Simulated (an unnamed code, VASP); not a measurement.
## One calculation of Hf3H8, two programs

```
CELL_PARAMETERS angstrom
3.72252 0.00000 0.00000
-1.86126 3.22380 0.00000
0.00000 0.00000 8.60353
ATOMIC_POSITIONS crystal
Hf 0.00000 0.00000 0.82392
Hf 0.00000 0.00000 0.17608
Hf 0.00000 0.00000 0.50000
H 0.50000 0.00000 0.50000
H 0.00000 0.50000 0.50000
H 0.50000 0.50000 0.50000
H 0.50000 0.00000 0.00000
H 0.00000 0.50000 0.00000
H 0.50000 0.50000 0.00000
H 0.33333 0.66667 0.50000
H 0.66667 0.33333 0.50000
```

Alike in both runs: task relaxation of cell and atoms; functional PBE; k mesh 6 × 6 × 2; occupations gaussian, width 0.1 eV; no spin polarisation.

|  | VASP | unnamed code |
| --- | --- | --- |
| version | VASP 6.6.1 | unnamed code |
| potentials or method | VASP PAW PBE potentials, release 64 (Hf_pv, H) | scalar-relativistic, plane waves, PAW |
| plane-wave cutoff (eV) | 600 | 420 |
| valence electrons in the cell | 38 | 86 |

The unnamed code gave:

- gap on the k mesh at the Fermi level, each at its own relaxed structure (eV): none
- relaxed volume (Å³/atom): 10.02
- relaxed length of the cell vector where the two differ most in proportion (Å): 8.595

**Question.** What did VASP give for the same quantities?

**Answer.** gap on the k mesh at the Fermi level, each at its own relaxed structure (eV): none; relaxed volume (Å³/atom): 9.98; relaxed length of the cell vector where the two differ most in proportion (Å): 8.573.

A gap of «none» marks a metal or a gap that the smearing closes. VASP's potentials hold 38 valence electrons a cell and the unnamed code's 86, so a difference there can come from the potentials and not from the codes.

The k mesh is coarse, so the values compare programs but aren't converged. Spin-orbit coupling is off throughout.

How long it took:

|  | VASP | unnamed code |
| --- | --- | --- |
| wall time | not given | 30 s |
| run on | 1 core | 1 thread |
| processor | virtual AMD Turin | AMD EPYC 7R43 (Zen 3) |
| launch command | `mpirun -np 1 vasp_std > vasp.out` | `dft run input.yaml --threads 1 --pin off --max-ram 2560MiB --backend cpu --events-out ev --progress --plain --runs-dir out` |

Each run was timed once on a host shared with other jobs, which can slow it. The unnamed code's time covers its whole relaxation, of 6 steps. The unnamed code was a development build.
